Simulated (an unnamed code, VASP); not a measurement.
# Two plane-wave programs on Ir

```
CELL_PARAMETERS angstrom
0.00000 1.94180 1.94180
1.94180 0.00000 1.94180
1.94180 1.94180 0.00000
ATOMIC_POSITIONS crystal
Ir 0.00000 0.00000 0.00000
```

Alike in both runs: task single point; functional BLYP; k mesh 22 × 22 × 22; occupations fermi-dirac, width 0.05 eV; collinear spin.

```csv
,VASP,unnamed code
version,VASP 6.6.1,unnamed code
potentials or method,"VASP PAW PBE potentials, release 64 (Ir_sv_GW)","plane waves (420 eV) with PAW, scalar-relativistic"
plane-wave cutoff (eV),560,420
valence electrons in the cell,17,17
```

```csv
,VASP,unnamed code,unnamed code less VASP
pressure (GPa),13.0,13.1,+0.15
net moment per atom (μB),0.00,0.00,0.000
```

VASP's potentials were made for PBE, not for BLYP. The unnamed code's warnings: seeded moment not kept.

Spin-orbit coupling is off throughout.
